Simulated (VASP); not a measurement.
Input of a VASP 6.6.1 run:

The input INCAR:

```
PREC = Accurate
ENCUT = 520
EDIFF = 1E-7
ISMEAR = -1
SIGMA = 0.15
LREAL = False
LASPH = True
NELM = 80
ALGO = Normal
ISIF = 2
LWAVE = False
LCHARG = False
GGA = PE
IBRION = 2
NSW = 45
EDIFFG = -0.08
LUSENCCL = False
```

KPOINTS

```
regular mesh
0
Gamma
  2 2 1
```

File POSCAR:

```
Zn12Cl
1.0
    5.3200000000      0.0000000000      0.0000000000
    2.6600000000      4.6072550000      0.0000000000
    0.0000000000      0.0000000000     17.9369600000
Zn Cl
12 1
Selective dynamics
Direct
    0.0000000000      0.0000000000      0.0557508000  F F F
    0.5000000000      0.0000000000      0.0557508000  F F F
    0.0000000000      0.5000000000      0.0557508000  F F F
    0.5000000000      0.5000000000      0.0557508000  F F F
   -0.1666667000      0.3333333000      0.1933706000  T T T
    0.3333333000      0.3333333000      0.1933706000  T T T
   -0.1666667000      0.8333333000      0.1933706000  T T T
    0.3333333000      0.8333333000      0.1933706000  T T T
    0.0000000000      0.0000000000      0.3309903000  T T T
    0.5000000000      0.0000000000      0.3309903000  T T T
    0.0000000000      0.5000000000      0.3309903000  T T T
    0.5000000000      0.5000000000      0.3309903000  T T T
    0.8244996000      0.8286895000      0.4274392000  T T T
```

Potentials or basis: VASP PAW PBE potentials, release 64 (Zn, Cl).

Run with:

```bash
$ cat potpaw_PBE.64/Zn/POTCAR potpaw_PBE.64/Cl/POTCAR > POTCAR
$ mpirun -np 1 vasp_std > vasp.out
```

Q: Predict the band gap on the k mesh.

A: Zero (an odd number of electrons rules out a gap without spin polarisation).

Q: Predict the energy gained by relaxing.

A: 49.7 meV/atom.

Final structure:
```cif
data_structure
_symmetry_space_group_name_H-M 'P 1'
_symmetry_Int_Tables_number 1
_cell_length_a 5.3200
_cell_length_b 5.3200
_cell_length_c 17.9370
_cell_angle_alpha 90.000
_cell_angle_beta 90.000
_cell_angle_gamma 60.000
_cell_volume 439.65
loop_
_atom_site_label
_atom_site_type_symbol
_atom_site_fract_x
_atom_site_fract_y
_atom_site_fract_z
_atom_site_occupancy
Zn1 Zn 0.00000 0.00000 0.05575 1
Zn2 Zn 0.50000 0.00000 0.05575 1
Zn3 Zn 0.00000 0.50000 0.05575 1
Zn4 Zn 0.50000 0.50000 0.05575 1
Zn5 Zn 0.83697 0.33163 0.18460 1
Zn6 Zn 0.33109 0.33109 0.18437 1
Zn7 Zn 0.83325 0.83329 0.19821 1
Zn8 Zn 0.33154 0.83714 0.18455 1
Zn9 Zn 0.00468 0.00510 0.32238 1
Zn10 Zn 0.48837 0.00516 0.32313 1
Zn11 Zn 0.00474 0.48880 0.32304 1
Zn12 Zn 0.49888 0.49944 0.30523 1
Cl1 Cl 0.82811 0.83022 0.43484 1
```

Caveat: the k points lie up to 0.68 Å⁻¹ apart, too coarse for converged energies and pressures of a metal; there is no dipole correction, which matters where the two faces differ.

Run time: a run of the PBE relaxation behind this (13 atoms in its input) took 22 min (wall time) on one NVIDIA H100 GPU, with one MPI rank of AMD EPYC 7R13 (Zen 3). The host and GPU were shared with other jobs, which can slow a run.
